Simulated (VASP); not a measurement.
# CaS (Fm-3m) in VASP: G0W0 quasiparticle levels with PBE

Aim: the G0W0 quasiparticle levels of CaS with PBE.

Program: VASP 6.6.1. These are calculated values, not measurements. Logs are shortened: lines on timing, memory, paths and dates and some standing lists are left out, and cuts for length are marked.

## Step 1: The cell of the first run

The structure is cubic, space group Fm-3m (No. 225). Conventional cell: a = 5.696 Å, b = 5.696 Å, c = 5.696 Å, α = 90.00°, β = 90.00°, γ = 90.00°. Ca (site symmetry m-3m) has 6 S at 2.85 Å within 3.8 Å. Within 3.8 Å of S (site symmetry m-3m) lie 6 Ca at 2.85 Å.

## Step 2: G0W0 quasiparticle levels, PBE

POSCAR

```
CaS
1.0
    0.0000000000      2.8479451034      2.8479451034
    2.8479451034      0.0000000000      2.8479451034
    2.8479451034      2.8479451034      0.0000000000
Ca S
1 1
Direct
    0.0000000000      0.0000000000      0.0000000000
    0.5000000000      0.5000000000      0.5000000000
```

INCAR.step1

```
PREC = Accurate
ENCUT = 500
EDIFF = 1E-8
ISMEAR = 0
SIGMA = 0.01
LREAL = F
LASPH = T
NELM = 60
ALGO = Normal
LWAVE = T
LCHARG = F
GGA = PE
```

INCAR.step2

```
PREC = Accurate
ENCUT = 500
EDIFF = 1E-8
ISMEAR = 0
SIGMA = 0.01
LREAL = F
LASPH = T
NELM = 1
ALGO = Exact
LWAVE = T
LCHARG = F
GGA = PE
NBANDS = 83
LOPTICS = T
ISTART = 1
```

INCAR.step3

```
PREC = Accurate
ENCUT = 500
EDIFF = 1E-8
ISMEAR = 0
SIGMA = 0.01
LREAL = F
LASPH = T
ALGO = EVGW0
LWAVE = F
LCHARG = F
GGA = PE
NELMGW = 1
NBANDS = 83
ENCUTGW = 80.0
NOMEGA = 96
PRECFOCK = Fast
ISTART = 1
NBANDSGW = 16
OMEGAMAX = 20
```

KPOINTS

```
regular mesh
0
Gamma
  8 8 8
```

Potentials or basis: VASP PAW PBE potentials, release 64 (Ca_sv_GW, S_GW).

Run with:

```sh
$ cat potpaw_PBE.64/Ca_sv_GW/POTCAR potpaw_PBE.64/S_GW/POTCAR > POTCAR
$ cp INCAR.step1 INCAR
$ mpirun -np 1 vasp_std > vasp.out
$ cp INCAR.step2 INCAR
$ mpirun -np 1 vasp_std > vasp.out
$ cp INCAR.step3 INCAR
$ mpirun -np 1 vasp_std > vasp.out
```

OUTCAR:

```text
PREC = Accurate
   ENCUT = 500
   EDIFF = 1E-8
   ISMEAR = 0
   LREAL = F
   LASPH = T
   GGA = PE
   NELMGW = 1
   ENCUTGW = 80.0
   PRECFOCK = Fast
   ISTART = 1

 ion  position               nearest neighbor table
   1  0.000  0.000  0.000-   2 2.85   2 2.85   2 2.85   2 2.85   2 2.85   2 2.85
   2  0.500  0.500  0.500-   1 2.85   1 2.85   1 2.85   1 2.85   1 2.85   1 2.85

  LATTYP: Found a face centered cubic cell.
 ALAT       =     5.6958902068

  Lattice vectors:

 A1 = (   0.0000000000,   2.8479451034,   2.8479451034)
 A2 = (   2.8479451034,   0.0000000000,   2.8479451034)
 A3 = (   2.8479451034,   2.8479451034,   0.0000000000)

Analysis of symmetry for initial positions (statically):
=====================================================================
 Subroutine PRICEL returns:
 Original cell was already a primitive cell.

 Routine SETGRP: Setting up the symmetry group for a
 face centered cubic supercell.

 Subroutine GETGRP returns: Found 48 space group operations
 (whereof 48 operations were pure point group operations)
 out of a pool of 48 trial point group operations.

The static configuration has the point symmetry O_h .

Analysis of symmetry for dynamics (positions and initial velocities):
=====================================================================
 Subroutine PRICEL returns:
 Original cell was already a primitive cell.

 Routine SETGRP: Setting up the symmetry group for a
 face centered cubic supercell.

 Subroutine GETGRP returns: Found 48 space group operations
 (whereof 48 operations were pure point group operations)
 out of a pool of 48 trial point group operations.

The dynamic configuration has the point symmetry O_h .

 Subroutine INISYM returns: Found 48 space group operations
 (whereof 48 operations are pure point group operations),
 and found     1 'primitive' translations

----------------------------------------------------------------------------------------

                                     Primitive cell

  volume of cell :      46.1982

  direct lattice vectors                    reciprocal lattice vectors
     0.000000000  2.847945103  2.847945103    -0.175565182  0.175565182  0.175565182
     2.847945103  0.000000000  2.847945103     0.175565182 -0.175565182  0.175565182
     2.847945103  2.847945103  0.000000000     0.175565182  0.175565182 -0.175565182

  length of vectors
     4.027602590  4.027602590  4.027602590     0.304087815  0.304087815  0.304087815

  position of ions in fractional coordinates (direct lattice)
     0.000000000  0.000000000  0.000000000
     0.500000000  0.500000000  0.500000000

  ion indices of the primitive-cell ions
   primitive index   ion index
                 1           1
                 2           2

----------------------------------------------------------------------------------------

 KPOINTS: regular mesh

Automatic generation of k-mesh.
 Grid dimensions read from file:
 generate k-points for:    8    8    8

 Generating k-lattice:

  Cartesian coordinates                     Fractional coordinates (reciprocal lattice)
    -0.021945648  0.021945648  0.021945648     0.125000000  0.000000000  0.000000000
     0.021945648 -0.021945648  0.021945648     0.000000000  0.125000000  0.000000000
     0.021945648  0.021945648 -0.021945648     0.000000000  0.000000000  0.125000000

  Length of vectors
     0.038010977  0.038010977  0.038010977

  Shift w.r.t. Gamma in fractional coordinates (k-lattice)
     0.000000000  0.000000000  0.000000000

 Subroutine IBZKPT returns following result:
 ===========================================

 Found     29 irreducible k-points:

 Following reciprocal coordinates:
            Coordinates               Weight
  0.000000  0.000000  0.000000      1.000000
  0.125000  0.000000  0.000000      8.000000
  0.250000  0.000000  0.000000      8.000000
  0.375000  0.000000  0.000000      8.000000
  0.500000  0.000000  0.000000      4.000000
  0.125000  0.125000  0.000000      6.000000
[... 16 lines left out ...]
  0.500000  0.250000  0.125000     48.000000
 -0.375000  0.250000  0.125000     24.000000
 [... further k-points ...]
   k-points           NKPTS =     29   k-points in BZ     NKDIM =    512   number of bands    NBANDS=     83
   number of dos      NEDOS =    301   number of ions     NIONS =      2
   total plane-waves  NPLWV =  27000
   dimension x,y,z NGX =    30 NGY =   30 NGZ =   30
   dimension x,y,z NGXF=    60 NGYF=   60 NGZF=   60
   ions per type =               1   1
   NGX,Y,Z   is equivalent  to a cutoff of  12.38, 12.38, 12.38 a.u.
   NGXF,Y,Z  is equivalent  to a cutoff of  24.77, 24.77, 24.77 a.u.
 SYSTEM =  unknown system
   PREC   = accura    normal or accurate (medium, high low for compatibility)
   ISTART =      1    job   : 0-new  1-cont  2-samecut
   ICHARG =      0    charge: 1-file 2-atom 10-const
   ISPIN  =      1    spin polarized calculation?
   LNONCOLLINEAR =      F non collinear calculations
   LSORBIT =      F    spin-orbit coupling
   LASPH  =      T    aspherical Exc in radial PAW
   ENCUT  =  500.0 eV  36.75 Ry    6.06 a.u.   7.34  7.34  7.34*2*pi/ulx,y,z
   NELM   =     60;   NELMIN=  2; NELMDL=  0     # of ELM steps
   EDIFF  = 0.1E-07   stopping-criterion for ELM
   LREAL  =      F    real-space projection
   EDIFFG = 0.1E-06   stopping-criterion for IOM
   NSW    =      0    number of steps for IOM
   IBRION =     -1    ionic relax: 0-MD 1-quasi-New 2-CG
   NFREE  =      0    steps in history (QN), initial steepest desc. (CG)
   ISIF   =      0    stress and relaxation
   ISYM   =      3    0-nonsym 1-usesym 2-fastsym
   POTIM  = 0.5000    time-step for ionic-motion
   TEBEG  =    0.0;   TEEND  =   0.0 temperature during run
   PSTRESS=    0.0 pullay stress
   NELECT =      16.0000    total number of electrons
   NUPDOWN=      -1.0000    fix difference up-down
   EMIN   =  10.00;   EMAX   =-10.00  energy-range for DOS
   EFERMI =   0.00;   METHOD = LEGACY
   ISMEAR =     0;   SIGMA  =   0.01  broadening in eV -4-tet -1-fermi 0-gaus
   EFERMI_NEDOS =   21; number of points for ismear=-14 and -15
   IALGO  =     38    algorithm
   IMIX   =      4    mixing-type and parameters
     AMIX     =   0.40;   BMIX     =  1.00
     AMIX_MAG =   1.60;   BMIX_MAG =  1.00
  volume/ion in A,a.u.               =      23.10       155.88
  Fermi-wavevector in a.u.,A,eV,Ry     =   1.149670  2.172561 17.983381  1.321741
  Thomas-Fermi vector in A             =   2.286338
   LORBIT       =      0    0 simple, 1 ext, 2 COOP (PROOUT), +10 PAW based schemes
   GGA     = PE    functional components
   LHFCALC =     T    Hartree Fock is set to
   PRECFOCK=fast      Normal, Fast or Accurate (Low or Medium for compatibility)
   ENCUT4O =  -1.0   cutoff for four orbital integrals eV
   NKREDX  =     1    reduce k-point grid by
   NKREDY  =     1    reduce k-point grid by
   NKREDZ  =     1    reduce k-point grid by
   AEXX    =    1.0000 exact exchange contribution
   HFSCREEN=    0.0000 screening length (either q_TF or 0.3 A-1)
   HFSCREENC=   0.0000 screening length for correlation (either q_TF or 0.3 A-1)
   ENCUTFOCK=  -1.0 apply spherical cutoff to Coloumb kernel
   IVDW    =     0    specifies the selected vdW correction
   LEPSILON=     F    determine dielectric tensor
   LRPA    =     F    only Hartree local field effects (RPA)
   LRPAFORCE           =     F    calculate RPA forces
   ENCUTGW             =  80.0    cutoff for response function in eV
   ENCUTGWSOFT         =  64.0    soft cutoff for Coulomb kernel in GW response function in eV
   ENCUTLF             =  -1.0    cutoff for local field effects
   NELMGW              =     1    number of iterations in solving QP/BSE equation
   NELMHF              =     1    number of iterations in the inner HF iteration
   NKREDLFX            =     1    NKREDLFY  =   1   NKREDLFZ  =   1
 non-spin polarized calculation
 Gauss-broadening in eV      SIGMA  =   0.01
  energy-cutoff  :      500.00
  volume of cell :       46.20
 maximum number of plane-waves:      1211
 NGX is ok and might be reduce to    30
   NGX = 15   NGY = 15   NGZ = 15
 maximum number of plane-waves:        84
 NGX is ok and might be reduce to    14

 QP shifts <psi_nk| G(iteration)W_0 |psi_nk>: iteration 1
 for sc-GW calculations column KS-energies equals QP-energies in previous step
 and V_xc(KS)=  KS-energies - (<T + V_ion + V_H > + <T+V_H+V_ion>^1  + <V_x>^1)

 k-point   1 :       0.0000    0.0000    0.0000
  band No.  KS-energies  QP-energies   sigma(KS)   V_xc(KS)     V^pw_x(r,r')   Z            occupation Imag(sigma)

      1     -35.1074     -36.9675     -23.7677     -20.7231     -34.4480       0.6109       2.0000       0.4944
      2     -16.0861     -17.9270     -22.5100     -19.9688     -27.8927       0.7244       2.0000       0.1796
      3     -16.0861     -17.9270     -22.5100     -19.9688     -27.8927       0.7244       2.0000       0.1796
      4     -16.0861     -17.9270     -22.5100     -19.9688     -27.8927       0.7244       2.0000       0.1796
      5      -7.2185      -7.7560     -13.9646     -13.1191     -21.0629       0.6358       2.0000       1.0704
      6       4.1003       3.4139     -14.0602     -13.1655     -16.0358       0.7671       2.0000       0.0463
[... 8 lines left out ...]
     15      14.9602      14.9310      -6.4341      -6.3980      -1.5442       0.8106       0.0000      -0.4381
     16      17.1160      19.0210     -12.0713     -14.6250      -6.2682       0.7460       0.0000      -0.6023

 k-point   2 :       0.1250    0.0000    0.0000
  band No.  KS-energies  QP-energies   sigma(KS)   V_xc(KS)     V^pw_x(r,r')   Z            occupation Imag(sigma)

      1     -35.1057     -36.9670     -23.7695     -20.7255     -34.4497       0.6114       2.0000       0.4956
      2     -16.1108     -17.9340     -22.4520     -19.9189     -27.8598       0.7197       2.0000       0.1953
      3     -16.0880     -17.9265     -22.5056     -19.9657     -27.8889       0.7238       2.0000       0.1789
      4     -16.0880     -17.9265     -22.5056     -19.9657     -27.8889       0.7238       2.0000       0.1789
      5      -7.1118      -7.6548     -14.0747     -13.2267     -21.1172       0.6403       2.0000       1.0523
      6       3.4430       2.6922     -13.4868     -12.5018     -15.4953       0.7622       2.0000       0.0505
[... 8 lines left out ...]
     15      15.0796      15.8419      -8.5613      -9.5503      -3.3869       0.7707       0.0000      -0.4041
     16      16.7438      18.3803     -11.6044     -13.8886      -5.9459       0.7164       0.0000      -0.5055

 k-point   3 :       0.2500    0.0000    0.0000
  band No.  KS-energies  QP-energies   sigma(KS)   V_xc(KS)     V^pw_x(r,r')   Z            occupation Imag(sigma)

      1     -35.1017     -36.9659     -23.7740     -20.7314     -34.4540       0.6127       2.0000       0.4984
      2     -16.1701     -17.9685     -22.3176     -19.8038     -27.7845       0.7154       2.0000       0.2325
      3     -16.0924     -17.9272     -22.4950     -19.9581     -27.8795       0.7232       2.0000       0.1771
      4     -16.0924     -17.9272     -22.4950     -19.9581     -27.8795       0.7232       2.0000       0.1771
      5      -6.8411      -7.3924     -14.3469     -13.5053     -21.2615       0.6551       2.0000       1.0138
      6       2.2831       1.4119     -12.8806     -11.7152     -15.1974       0.7475       2.0000       0.0686
[... 8 lines left out ...]
     15      14.4434      15.7343     -10.4643     -12.2226      -5.2262       0.7342       0.0000      -0.2682
     16      15.4735      16.8255     -10.7785     -12.6129      -5.5008       0.7371       0.0000      -0.3108

 k-point   4 :       0.3750    0.0000    0.0000
  band No.  KS-energies  QP-energies   sigma(KS)   V_xc(KS)     V^pw_x(r,r')   Z            occupation Imag(sigma)

      1     -35.0976     -36.9647     -23.7786     -20.7373     -34.4582       0.6139       2.0000       0.5013
      2     -16.2277     -18.0049     -22.1903     -19.6948     -27.7132       0.7121       2.0000       0.2685
      3     -16.0970     -17.9289     -22.4847     -19.9507     -27.8705       0.7229       2.0000       0.1752
      4     -16.0970     -17.9289     -22.4847     -19.9507     -27.8705       0.7229       2.0000       0.1752
      5      -6.5467      -7.0920     -14.6413     -13.8248     -21.4356       0.6678       2.0000       0.9757
      6       1.3646       0.4104     -12.4977     -11.1929     -15.1391       0.7313       2.0000       0.0909
[... 8 lines left out ...]
     15      13.9291      15.0809     -10.2510     -11.7968      -5.3837       0.7451       0.0000      -0.1838
     16      13.9291      15.0809     -10.2510     -11.7968      -5.3837       0.7451       0.0000      -0.1838
[... 344 lines left out ...]
      1     -35.0987     -36.9648     -23.7778     -20.7358     -34.4570       0.6134       2.0000       0.5005
      2     -16.1794     -17.9775     -22.2995     -19.7872     -27.7705       0.7157       2.0000       0.2323
      3     -16.1189     -17.9526     -22.4595     -19.9114     -27.8527       0.7196       2.0000       0.1887
      4     -16.1000     -17.9317     -22.4824     -19.9451     -27.8697       0.7219       2.0000       0.1778
      5      -6.7109      -7.2498     -14.4433     -13.6252     -21.3206       0.6587       2.0000       0.9954
      6       1.9616       1.0710     -12.8611     -11.6603     -15.3384       0.7416       2.0000       0.0764
[... 8 lines left out ...]
     15      13.6886      14.9106     -10.7824     -12.4460      -5.7885       0.7345       0.0000      -0.1591
     16      14.6032      16.0514     -10.7799     -12.7639      -5.5121       0.7299       0.0000      -0.2797

 k-point  23 :       0.5000    0.2500    0.1250
  band No.  KS-energies  QP-energies   sigma(KS)   V_xc(KS)     V^pw_x(r,r')   Z            occupation Imag(sigma)

      1     -35.0955     -36.9677     -23.7817     -20.7405     -34.4603       0.6156       2.0000       0.5029
      2     -16.2083     -18.0026     -22.2477     -19.7355     -27.7382       0.7142       2.0000       0.2478
      3     -16.1319     -17.9640     -22.4363     -19.8879     -27.8345       0.7189       2.0000       0.1905
      4     -16.1072     -17.9363     -22.4688     -19.9325     -27.8596       0.7212       2.0000       0.1788
      5      -6.5276      -7.0560     -14.6014     -13.8102     -21.4175       0.6678       2.0000       0.9702
      6       1.6093       0.6685     -12.6786     -11.4010     -15.2733       0.7363       2.0000       0.0845
[... 8 lines left out ...]
     15      12.8953      13.8173     -10.0618     -11.2735      -5.4801       0.7609       0.0000      -0.1174
     16      14.2444      15.5438     -10.4781     -12.2372      -5.3989       0.7386       0.0000      -0.2391

 k-point  24 :      -0.3750    0.2500    0.1250
  band No.  KS-energies  QP-energies   sigma(KS)   V_xc(KS)     V^pw_x(r,r')   Z            occupation Imag(sigma)

      1     -35.0942     -36.9711     -23.7833     -20.7425     -34.4616       0.6172       2.0000       0.5038
      2     -16.2208     -18.0136     -22.2274     -19.7138     -27.7252       0.7133       2.0000       0.2547
      3     -16.1349     -17.9643     -22.4287     -19.8820     -27.8280       0.7183       2.0000       0.1893
      4     -16.1118     -17.9381     -22.4610     -19.9244     -27.8543       0.7200       2.0000       0.1807
      5      -6.4491      -6.9715     -14.6690     -13.8912     -21.4607       0.6716       2.0000       0.9595
      6       1.4779       0.5174     -12.5849     -11.2760     -15.2145       0.7338       2.0000       0.0877
[... 8 lines left out ...]
     15      13.3838      14.7972     -11.4974     -13.4416      -6.4839       0.7270       0.0000      -0.1513
     16      14.2968      15.1528      -9.7249     -10.8533      -4.9421       0.7586       0.0000      -0.2096

 [... further k-points ...]
```

It took 28 min on 1 thread of Intel Xeon 6975P-C (Granite Rapids), shared host; peak memory 1.5 GiB.

What came out:

```yaml
Quasiparticle_gap: 3.97 eV
Least_direct_quasiparticle_gap: 4.90 eV
Band_gap_of_the_starting_levels_on_the_mesh: 2.37 eV
Least_direct_gap_of_the_starting_levels_on_the_mesh: 3.18 eV
```

Caveat: bands, screening cutoff and mesh are small and nothing is extrapolated, so the quasiparticle values aren't converged.
